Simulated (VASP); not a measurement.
Set up this calculation in VASP 6.6.1, as the native input.

* Task: relaxation of cell and atoms
* Functional: PBEsol
* Potentials or basis: VASP PAW PBE potentials, release 64 (Ir)
* Cutoff: 500 eV
* k mesh: 8 × 8 × 8
* Occupations: gaussian, width 0.1 eV
* Spin: no spin polarisation
* Dipole correction: no
* Further INCAR settings: ALGO = Normal; EDIFF = 1e-07; IBRION = 2; EDIFFG = -0.04; NSW = 90; ISIF = 3

The structure of Ir lies in POSCAR:

```
Ir
1.0
    2.4653247458      0.0000000000      0.0000000000
    0.0000000000      2.4653247458      0.0000000000
    0.0000000000      0.0000000000      2.4653247458
Ir
1
Direct
    0.0000000000      0.0000000000      0.0000000000
```

This isn't the form of Ir at room conditions, which is fcc.

One way to write it, as run:

INCAR

```
SYSTEM = Ir
PREC = Accurate
ENCUT = 500
EDIFF = 1E-7
ISMEAR = 0
SIGMA = 0.1
LREAL = .FALSE.
LASPH = .TRUE.
NELM = 120
ALGO = Normal
ISIF = 3
LWAVE = .FALSE.
LCHARG = .FALSE.
GGA = PS
IBRION = 2
NSW = 90
EDIFFG = -0.04
GGA_COMPAT = .FALSE.
NELMIN = 4
```

KPOINTS

```
Automatic mesh
0
G
  8 8 8
  0 0 0
```

Potentials or basis: VASP PAW PBE potentials, release 64 (Ir).

Launch:

```sh
$ cat potpaw_PBE.64/Ir/POTCAR > POTCAR
$ mpirun -np 1 vasp_std > vasp.out
```

It gave:

```yaml
Relaxed_volume: 16.38 Å³/atom
Relaxed_cell: a = 2.539 Å, b = 2.539 Å, c = 2.539 Å, α = 90.00°, β = 90.00°, γ = 90.00°
Space_group_after_relaxing_to_0.1_Å: Pm-3m (No. 221)
Pressure_after_relaxing: 0.0 GPa
Band_gap_on_the_k_mesh: zero (an odd number of electrons rules out a gap without spin polarisation)
```

Caveat: the PAW data sets were made with another functional, which shifts forces and pressure a little; spin-orbit coupling is left out, which moves the levels of the heavy elements.

It took 19 s on 1 thread of Intel Xeon 8481C, with other jobs on the host, peak memory 0.13 GiB.
